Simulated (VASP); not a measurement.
# BP (P1) in VASP: settings compared

The runs below take BP through single point, with PBE, PBEsol.

Program: VASP 6.6.1. These are calculated values, not measurements. Logs are shortened: lines on timing, memory, paths and dates and some standing lists are left out, and cuts for length are marked.

### 1 The cell of the first run

The typed cell holds 16 atoms: a = 6.160 Å, b = 6.160 Å, c = 5.015 Å, α = 90.00°, β = 90.00°, γ = 120.00°.

### 2 Single point, PBE

The input, INCAR:

```
SYSTEM = BP
PREC = Accurate
ENCUT = 520
EDIFF = 1E-6
ISMEAR = -1
SIGMA = 0.039
LREAL = Auto
LASPH = .TRUE.
NELM = 100
ALGO = Normal
ISIF = 2
LWAVE = .FALSE.
LCHARG = .FALSE.
GGA = PE
NBANDS = 46
```

The input, KPOINTS:

```
Automatic mesh
0
G
  3 3 4
  0 0 0
```

The input, POSCAR:

```
BP
1.0
    6.1598173775      0.0000000000      0.0000000000
   -3.0799086887      5.3345583316      0.0000000000
    0.0000000000      0.0000000000      5.0145727567
B P
8 8
Direct
    0.0070617984      0.0050817703     -0.0045036738
   -0.0121533187     -0.0307811800      0.5197214452
    0.0213018624      0.5119267295     -0.0070705924
    0.0245985831      0.5193042850      0.4928435821
    0.4939018902     -0.0254915199     -0.0159379480
    0.5058903794     -0.0064286484      0.4850879862
    0.5010272674      0.4986954560     -0.0102130336
    0.4931526924      0.5016231586      0.5052153240
    0.1732751729      0.3313018417      0.2599387950
    0.3277180622      0.1711496891      0.7386481720
    0.1608179847      0.8424819302      0.2499870001
    0.3334963378      0.6608665199      0.7567579900
    0.6719138280      0.3304307293      0.2529988219
    0.8273058985      0.1717188084      0.7419395790
    0.6677853560      0.8326593738      0.2525597018
    0.8255486045      0.6684898315      0.7593348795
```

Potentials or basis: VASP PAW PBE potentials, release 64 (B, P).

Launch:

```console
cat potpaw_PBE.64/B/POTCAR potpaw_PBE.64/P/POTCAR > POTCAR
mpirun -np 1 vasp_std > vasp.out
```

OUTCAR:

```text
SYSTEM = BP
   PREC = Accurate
   ENCUT = 520
   EDIFF = 1E-6
   ISMEAR = -1
   LREAL = Auto
   LASPH = .TRUE.
   NELM = 100
   ISIF = 2
   GGA = PE

 ion  position               nearest neighbor table
   1  0.007  0.005  0.995-  11 2.12  10 2.14  16 2.15   9 2.19  15 2.22  14 2.24
   2  0.988  0.969  0.520-  16 2.01  11 2.10  10 2.13  15 2.18  14 2.24   9 2.33
   3  0.021  0.512  0.993-  12 2.04  11 2.19  14 2.21  16 2.22   9 2.22  13 2.28
   4  0.025  0.519  0.493-  12 2.11  11 2.12   9 2.15  13 2.23  14 2.24  16 2.29
   5  0.494  0.975  0.984-  12 2.02  15 2.16  14 2.16  11 2.23  10 2.30  13 2.33
   6  0.506  0.994  0.485-  15 2.08  13 2.14  14 2.15  11 2.19  12 2.24  10 2.28
   7  0.501  0.499  0.990-  16 2.08  12 2.11  10 2.15   9 2.21  15 2.22  13 2.24
   8  0.493  0.502  0.505-   9 2.10  10 2.12  12 2.12  15 2.17  16 2.18  13 2.26
   9  0.173  0.331  0.260-   8 2.10   4 2.15   1 2.19   7 2.21   3 2.22   2 2.33  10 2.93
  10  0.328  0.171  0.739-   8 2.12   2 2.13   1 2.14   7 2.15   6 2.28   5 2.30   9 2.93
  11  0.161  0.842  0.250-   2 2.10   1 2.12   4 2.12   6 2.19   3 2.19   5 2.23
  12  0.333  0.661  0.757-   5 2.02   3 2.04   7 2.11   4 2.11   8 2.12   6 2.24
  13  0.672  0.330  0.253-   6 2.14   4 2.23   7 2.24   8 2.26   3 2.28   5 2.33
  14  0.827  0.172  0.742-   6 2.15   5 2.16   3 2.21   2 2.24   4 2.24   1 2.24
  15  0.668  0.833  0.253-   6 2.08   5 2.16   8 2.17   2 2.18   7 2.22   1 2.22
  16  0.826  0.668  0.759-   2 2.01   7 2.08   1 2.15   8 2.18   3 2.22   4 2.29

  LATTYP: Found a hexagonal cell.
 ALAT       =     6.1598173775
 C/A-ratio  =     0.8140781535

  Lattice vectors:

 A1 = (   6.1598173775,   0.0000000000,   0.0000000000)
 A2 = (  -3.0799086887,   5.3345583316,   0.0000000000)
 A3 = (   0.0000000000,   0.0000000000,   5.0145727567)

Analysis of symmetry for initial positions (statically):
=====================================================================
 Subroutine PRICEL returns:
 Original cell was already a primitive cell.

 Routine SETGRP: Setting up the symmetry group for a
 hexagonal supercell.

 Subroutine GETGRP returns: Found  1 space group operations
 (whereof  1 operations were pure point group operations)
 out of a pool of 24 trial point group operations.

The static configuration has the point symmetry C_1 .

Analysis of symmetry for dynamics (positions and initial velocities):
=====================================================================
 Subroutine PRICEL returns:
 Original cell was already a primitive cell.

 Routine SETGRP: Setting up the symmetry group for a
 hexagonal supercell.

 Subroutine GETGRP returns: Found  1 space group operations
 (whereof  1 operations were pure point group operations)
[... 133 lines left out ...]
   TEBEG  =    0.0;   TEEND  =   0.0 temperature during run
   PSTRESS=    0.0 pullay stress
   NELECT =      64.0000    total number of electrons
   NUPDOWN=      -1.0000    fix difference up-down
   EMIN   =  10.00;   EMAX   =-10.00  energy-range for DOS
   EFERMI =   0.00;   METHOD = LEGACY
   ISMEAR =    -1;   SIGMA  =   0.04  broadening in eV -4-tet -1-fermi 0-gaus
   EFERMI_NEDOS =   21; number of points for ismear=-14 and -15
   IALGO  =     38    algorithm
   IMIX   =      4    mixing-type and parameters
     AMIX     =   0.40;   BMIX     =  1.00
     AMIX_MAG =   1.60;   BMIX_MAG =  1.00
  volume/ion in A,a.u.               =      10.30        69.50
  Fermi-wavevector in a.u.,A,eV,Ry     =   1.194450  2.257184 19.411588  1.426711
  Thomas-Fermi vector in A             =   2.330440
   LORBIT       =      0    0 simple, 1 ext, 2 COOP (PROOUT), +10 PAW based schemes
   GGA     = PE    functional components
   LHFCALC =     F    Hartree Fock is set to
   AEXX    =    0.0000 exact exchange contribution
   IVDW    =     0    specifies the selected vdW correction
   LEPSILON=     F    determine dielectric tensor
   LRPA    =     F    only Hartree local field effects (RPA)
 non-spin polarized calculation
  energy-cutoff  :      520.00
  volume of cell :      164.78
 maximum number of plane-waves:      4482
 NGX is ok and might be reduce to    48
   NGX = 23   NGY = 23   NGZ = 19

 number of electron      64.0000000 magnetization

 Free energy of the ion-electron system (eV)
  ---------------------------------------------------
  ext. energy  EPLUGINS =         0.00000000
  ---------------------------------------------------
  free energy    TOTEN  =       -84.20794340 eV

  energy without entropy =      -84.17512027  energy(sigma->0) =      -84.19153184

 E-fermi :   9.7506     XC(G=0): -11.8216

 val. band max:        9.7478052561   @ k =  -0.3333   0.3333   0.0000
 cond. band min:       9.7548187183   @ k =   0.3333   0.3333   0.2500
 fundamental gap:      0.0070134622
 Fermi energy:         9.7506428343

 k-point     1 :       0.0000    0.0000    0.0000
  band No.  band energies     occupation
      1      -7.3290      2.00000
      2      -3.2787      2.00000
      3      -3.1486      2.00000
      4      -3.0624      2.00000
      5      -2.9830      2.00000
      6      -2.6539      2.00000
[... 882 lines left out ...]
     43      13.6700      0.00000
     44      13.8047      0.00000
 [bands above 44 left out]

------------------------ aborting loop because EDIFF is reached ----------------------------------------

  FORCE on cell =-STRESS in cart. coord.  units (eV):
  Direction    XX          YY          ZZ          XY          YZ          ZX
  --------------------------------------------------------------------------------------
  -------------------------------------------------------------------------------------
  Total        0.0577186      1.6277342      3.8757670     -0.7092436     -0.3577000     -0.4716917
  in kB        0.5612105     15.8268257     37.6849546     -6.8961347     -3.4779978     -4.5863649
  external PRESSURE =      18.0243303 kB  Pullay stress =       0.0000000 kB

 VOLUME and BASIS-vectors are now :
 -----------------------------------------------------------------------------
  energy-cutoff  :      520.00
  volume of cell :      164.78
      direct lattice vectors                 reciprocal lattice vectors
     6.159817377  0.000000000  0.000000000     0.162342475  0.093728472  0.000000000
    -3.079908689  5.334558332  0.000000000     0.000000000  0.187456944  0.000000000
     0.000000000  0.000000000  5.014572757     0.000000000  0.000000000  0.199418784

 POSITION                                       TOTAL-FORCE (eV/Angst)
 -----------------------------------------------------------------------------------
      0.02785      0.02711      4.99199        -0.259918      0.258162      0.164046
      3.09985      5.17035      2.60618        -0.324500      0.949599     -0.009622
     -1.44547      2.73090      4.97912        -0.696762     -0.548841      0.019618
     -1.44789      2.77026      2.47140        -0.407578     -0.791772     -0.339507
      0.04095      5.19857      4.93465        -0.011236      0.880263     -0.313255
      0.05608      5.30026      2.43251        -0.262576      0.699106     -0.374522
[... 8 lines left out ...]
      1.54892      4.44187      1.26648        -0.123892     -0.106839     -0.014202
      3.02634      3.56610      3.80774         0.555478     -0.417488      0.193024
 -----------------------------------------------------------------------------------
    total drift:                                0.000920     -0.000071      0.004898

  FREE ENERGIE OF THE ION-ELECTRON SYSTEM (eV)
  ---------------------------------------------------
  free  energy   TOTEN  =       -84.2079434021 eV

  energy  without entropy=      -84.1751202696  energy(sigma->0) =      -84.19153184
```

OSZICAR:

```text
N       E                     dE             d eps       ncg     rms          rms(c)
DAV:   1     0.184544231907E+03    0.18454E+03   -0.28810E+04  1748   0.127E+03
DAV:   2    -0.700352861753E+02   -0.25458E+03   -0.23802E+03  2202   0.209E+02
DAV:   3    -0.856411025630E+02   -0.15606E+02   -0.14952E+02  2268   0.456E+01
DAV:   4    -0.859635799365E+02   -0.32248E+00   -0.31938E+00  2232   0.674E+00
DAV:   5    -0.859695307816E+02   -0.59508E-02   -0.59404E-02  2156   0.802E-01    0.175E+01
DAV:   6    -0.843064973455E+02    0.16630E+01   -0.39191E+00  2216   0.631E+00    0.964E+00
DAV:   7    -0.842199048155E+02    0.86593E-01   -0.79111E-01  2290   0.307E+00    0.340E+00
DAV:   8    -0.842078593574E+02    0.12045E-01   -0.53185E-02  2138   0.955E-01    0.806E-01
DAV:   9    -0.842077165026E+02    0.14285E-03   -0.77861E-03  2274   0.344E-01    0.217E-01
DAV:  10    -0.842078839121E+02   -0.16741E-03   -0.49931E-04  2144   0.914E-02    0.105E-01
DAV:  11    -0.842079407086E+02   -0.56796E-04   -0.86701E-05  2092   0.415E-02    0.295E-02
DAV:  12    -0.842079429563E+02   -0.22477E-05   -0.98832E-06  2184   0.127E-02    0.939E-03
DAV:  13    -0.842079434021E+02   -0.44583E-06   -0.16262E-06  1254   0.561E-03
   1 F= -.84207943E+02 E0= -.84191532E+02  d E =-.328231E-01
```

stdout:

```text
POSCAR found type information on POSCAR B P
 POSCAR found :  2 types and      16 ions
 scaLAPACK will be used
 LDA part: xc-table for (Slater+PW92), standard interpolation
 POSCAR, INCAR and KPOINTS ok, starting setup
 FFT: planning ... GRIDC
 FFT: planning ... GRID_SOFT
 FFT: planning ... GRID
 WAVECAR not read
 entering main loop
```

It took 3.2 min on 1 thread of AMD EPYC 7R43 (Zen 3), shared host; peak memory 0.29 GiB.

What came out:

```yaml
Free_energy: -84.2079 eV
Pressure: 1.8 GPa
Largest_force: 1.014 eV/Å
Band_gap_on_the_k_mesh: zero (band 32 reaches 10.32 eV, above the bottom of band 33 at 8.84 eV)
```

Forces on the atoms (eV/Å):
```
B   -0.260  0.258  0.164
B   -0.325  0.950 -0.010
B   -0.697 -0.549  0.020
B   -0.408 -0.792 -0.340
B   -0.011  0.880 -0.313
B   -0.263  0.699 -0.375
B    0.380 -0.254  0.395
B    0.445 -0.447 -0.350
P   -0.412  0.330 -0.514
P    0.427 -0.666  0.634
P    0.766 -0.329  0.002
P   -0.420  0.300 -0.067
P   -0.082  0.360 -0.028
P    0.426 -0.216  0.603
P   -0.124 -0.107 -0.014
P    0.555 -0.417  0.193
```

Caveat: the k points lie up to 0.39 Å⁻¹ apart; forces of over 1 eV/Å act on the atoms, so gaps and moduli don't describe the material at rest.

### 3 Single point, PBE

The input, INCAR:

```
ALGO = Normal
EDIFF = 1E-6
ENCUT = 520
GGA = PE
ISIF = 2
ISMEAR = -1
LASPH = True
LCHARG = False
LREAL = Auto
LWAVE = False
NBANDS = 46
NELM = 100
PREC = Accurate
SIGMA = 0.039
```

The input, KPOINTS:

```
k-points
0
Gamma
  3 3 4
```

The input, POSCAR:

```
BP
1.0
    6.1598173775      0.0000000000      0.0000000000
   -3.0799086887      5.3345583316      0.0000000000
    0.0000000000      0.0000000000      5.0145727567
B P
8 8
Direct
    0.0117665976      0.0175086660     -0.0029198898
   -0.0195216016     -0.0365061150      0.5393659901
    0.0185623989      0.5094884770     -0.0152800655
    0.0303072099      0.5178286239      0.4731055097
    0.4995014588     -0.0271908171     -0.0442027688
    0.5150389989      0.0064905092      0.4554058961
    0.5070487506      0.4904452885     -0.0088188969
    0.4910952131      0.4914440591      0.5003700458
    0.1783316763      0.3324593883      0.2650506961
    0.3222782988      0.1691298405      0.7339095828
    0.1597424431      0.8491207179      0.2504135568
    0.3311843206      0.6569899103      0.7631697027
    0.6788142375      0.3313389582      0.2562126551
    0.8233943673      0.1747522367      0.7400335343
    0.6675961365      0.8310815487      0.2554040119
    0.8198823263      0.6657688939      0.7717445110
```

Potentials or basis: VASP PAW PBE potentials, release 64 (B, P).

Launch:

```console
cat potpaw_PBE.64/B/POTCAR potpaw_PBE.64/P/POTCAR > POTCAR
mpirun -np 1 vasp_std > vasp.out
```

OUTCAR:

```text
EDIFF = 1E-6
   ENCUT = 520
   GGA = PE
   ISIF = 2
   ISMEAR = -1
   LASPH = True
   LREAL = Auto
   NELM = 100
   PREC = Accurate

 ion  position               nearest neighbor table
   1  0.012  0.018  0.997-  11 2.11  10 2.12   9 2.15  16 2.19  15 2.25  14 2.25
   2  0.980  0.963  0.539-  16 1.97  10 2.08  11 2.14  15 2.20  14 2.21   9 2.40
   3  0.019  0.509  0.985-  12 2.00  14 2.17  16 2.18  11 2.26  13 2.27   9 2.28
   4  0.030  0.518  0.473-   9 2.07  11 2.10  12 2.17  13 2.17  14 2.28  16 2.44
   5  0.500  0.973  0.956-  12 1.94  14 2.05  15 2.24  10 2.28  11 2.36  13 2.43
   6  0.515  0.006  0.455-  13 2.00  15 2.02  11 2.16  14 2.18  10 2.36  12 2.42
   7  0.507  0.490  0.991-  16 2.00  10 2.15  12 2.16  13 2.21   9 2.23  15 2.25
   8  0.491  0.491  0.500-   9 2.04  10 2.08  12 2.18  15 2.19  16 2.22  13 2.22
   9  0.178  0.332  0.265-   8 2.04   4 2.07   1 2.15   7 2.23   3 2.28   2 2.40  10 2.87  11 2.92

  10  0.322  0.169  0.734-   2 2.08   8 2.08   1 2.12   7 2.15   5 2.28   6 2.36   9 2.87
  11  0.160  0.849  0.250-   4 2.10   1 2.11   2 2.14   6 2.16   3 2.26   5 2.36   9 2.92
  12  0.331  0.657  0.763-   5 1.94   3 2.00   7 2.16   4 2.17   8 2.18   6 2.42
  13  0.679  0.331  0.256-   6 2.00   4 2.17   7 2.21   8 2.22   3 2.27   5 2.43  14 2.91
[... 222 lines left out ...]
      4      -3.1866      2.00000
      5      -2.9775      2.00000
      6      -2.6910      2.00000
[... 882 lines left out ...]
     43      13.5719      0.00000
     44      13.8302      0.00000
 [bands above 44 left out]

------------------------ aborting loop because EDIFF is reached ----------------------------------------

  FORCE on cell =-STRESS in cart. coord.  units (eV):
  Direction    XX          YY          ZZ          XY          YZ          ZX
  --------------------------------------------------------------------------------------
  -------------------------------------------------------------------------------------
  Total        0.2350556      3.2141662      5.7761111     -0.1715024     -0.8624105     -2.1239614
  in kB        2.2854985     31.2520614     56.1624289     -1.6675561     -8.3854111    -20.6517550
  external PRESSURE =      29.8999963 kB  Pullay stress =       0.0000000 kB

 VOLUME and BASIS-vectors are now :
 -----------------------------------------------------------------------------
  energy-cutoff  :      520.00
  volume of cell :      164.78
      direct lattice vectors                 reciprocal lattice vectors
     6.159817377  0.000000000  0.000000000     0.162342475  0.093728472  0.000000000
    -3.079908689  5.334558332  0.000000000     0.000000000  0.187456944  0.000000000
     0.000000000  0.000000000  5.014572757     0.000000000  0.000000000  0.199418784

 POSITION                                       TOTAL-FORCE (eV/Angst)
 -----------------------------------------------------------------------------------
      0.01855      0.09340      4.99993        -0.226683      0.045932      0.538901
      3.07209      5.13981      2.70469        -0.282129      0.821586     -0.186600
     -1.45484      2.71790      4.93795        -0.788028     -0.308513     -0.367543
     -1.40818      2.76239      2.37242        -0.262220     -0.512569     -0.814133
      0.08067      5.18951      4.79291        -0.228845      0.799048     -0.710309
      3.15256      0.03462      2.28367        -0.438350      0.324658     -0.957863
[... 8 lines left out ...]
      1.55261      4.43345      1.28074        -0.009945      0.092638      0.209749
      2.99982      3.55158      3.86997         0.761809     -0.603355      0.220265
 -----------------------------------------------------------------------------------
    total drift:                               -0.002019      0.002116      0.005903

  FREE ENERGIE OF THE ION-ELECTRON SYSTEM (eV)
  ---------------------------------------------------
  free  energy   TOTEN  =       -84.4142541477 eV

  energy  without entropy=      -84.3915507967  energy(sigma->0) =      -84.40290247
```

stdout:

```text
POSCAR found type information on POSCAR B P
 POSCAR found :  2 types and      16 ions
 scaLAPACK will be used
 LDA part: xc-table for (Slater+PW92), standard interpolation
 POSCAR, INCAR and KPOINTS ok, starting setup
 FFT: planning ... GRIDC
 FFT: planning ... GRID_SOFT
 FFT: planning ... GRID
 WAVECAR not read
 entering main loop
```

Wall time 4.3 min (1 thread of AMD EPYC 7R43 (Zen 3), shared host); peak memory 0.28 GiB.

Results:

```yaml
Free_energy: -84.4143 eV
Pressure: 3.0 GPa
Largest_force: 1.518 eV/Å
Band_gap_on_the_k_mesh: zero (band 32 reaches 10.22 eV, above the bottom of band 33 at 8.96 eV)
```

Forces in eV/Å, atoms in the order of the input:
```
B   -0.227  0.046  0.539
B   -0.282  0.822 -0.187
B   -0.788 -0.309 -0.368
B   -0.262 -0.513 -0.814
B   -0.229  0.799 -0.710
B   -0.438  0.325 -0.958
B   -0.113 -0.070  0.433
B    0.500 -0.097 -0.225
P   -0.490  0.301 -0.569
P    0.714 -0.714  1.134
P    0.894 -0.267  0.398
P   -0.400 -0.264 -0.120
P   -0.178  0.845  0.176
P    0.547 -0.394  0.841
P   -0.010  0.093  0.210
P    0.762 -0.603  0.220
```

Caveat: the k points lie up to 0.39 Å⁻¹ apart; forces of over 1 eV/Å act on the atoms, so gaps and moduli don't describe the material at rest.

### 4 Single point, PBEsol

The input, INCAR:

```
SYSTEM = BP
  PREC = Accurate
  ENCUT = 520
  EDIFF = 1E-6
  ISMEAR = -1
  SIGMA = 0.02
  LREAL = Auto
  LASPH = .True.
  NELM = 100
  ALGO = Normal
  ISIF = 2
  LWAVE = .False.
  LCHARG = .False.
  GGA = PS
  NBANDS = 46
```

The input, KPOINTS:

```
regular mesh
0
Gamma
  3 3 4
  0 0 0
```

The input, POSCAR:

```
BP
1.0
    6.1598173775      0.0000000000      0.0000000000
   -3.0799086887      5.3345583316      0.0000000000
    0.0000000000      0.0000000000      5.0145727567
B P
8 8
Direct
   -0.0067364504     -0.0033063656     -0.0125568026
    0.0062706903      0.0120163650      0.4811731960
   -0.0023683747      0.4942429787      0.0143595484
    0.0047905242      0.5009475638      0.4930029177
    0.5036636143     -0.0019075619     -0.0001409891
    0.5009242518     -0.0035663684      0.4986059873
    0.5104421520      0.4954248948      0.0079500292
    0.5133458686      0.5066561901      0.4995273020
    0.1621669299      0.3292521875      0.2587865533
    0.3248475284      0.1619841693      0.7472445175
    0.1568892359      0.8328828225      0.2577388070
    0.3298036173      0.6549496290      0.7440091471
    0.6687806533      0.3351497704      0.2488116257
    0.8360141627      0.1711997401      0.7554727359
    0.6699578337      0.8352029771      0.2439593679
    0.8356139318      0.6701949398      0.7465987995
```

Launch:

```console
cat potpaw_PBE.64/B/POTCAR potpaw_PBE.64/P/POTCAR > POTCAR
mpirun -np 1 vasp_std > vasp.out
```

Run time: 3.1 min. Hardware: 1 thread of AMD EPYC 7R43 (Zen 3), shared host; peak memory 0.29 GiB.

The run converged. Its results:

| Property | Result |
| --- | --- |
| Free energy | -91.6418 eV |
| Pressure | -2.2 GPa |
| Largest force | 0.843 eV/Å |
| Band gap on the k mesh | zero (band 32 reaches 10.24 eV, above the bottom of band 33 at 8.73 eV) |

Forces in eV/Å, atoms in the order of the input:
```
B    0.132 -0.017 -0.413
B    0.005 -0.238 -0.152
B    0.068  0.078 -0.100
B   -0.050  0.243  0.257
B   -0.236 -0.158 -0.020
B   -0.158  0.038  0.031
B   -0.375 -0.100  0.010
B   -0.239 -0.034  0.142
P    0.403  0.549 -0.446
P    0.556  0.142  0.341
P    0.768  0.081 -0.337
P    0.020  0.496  0.288
P   -0.085 -0.456  0.021
P   -0.422 -0.219  0.003
P   -0.368 -0.068  0.114
P   -0.020 -0.337  0.260
```

Stress tensor (GPa, compression positive):
```
-2.93 -0.18  0.07
-0.18 -2.41 -0.52
 0.07 -0.52 -1.34
```

Levels at points of the mesh, in eV from the Fermi level:
| k point | band 29 | band 30 | band 31 | band 32 | band 33 | band 34 | band 35 | band 36 |
| --- | --- | --- | --- | --- | --- | --- | --- | --- |
| (0.00, 0.00, 0.00) | 0.38 | 0.41 | 0.44 | 0.53 | 0.73 | 0.80 | 0.84 | 0.90 |
| (0.00, 0.00, 0.50) | -0.77 | -0.58 | -0.56 | -0.47 | -0.45 | -0.39 | -0.33 | -0.28 |

Caveat: the k points lie up to 0.39 Å⁻¹ apart; the PAW data sets were made with another functional, which shifts forces and pressure a little.
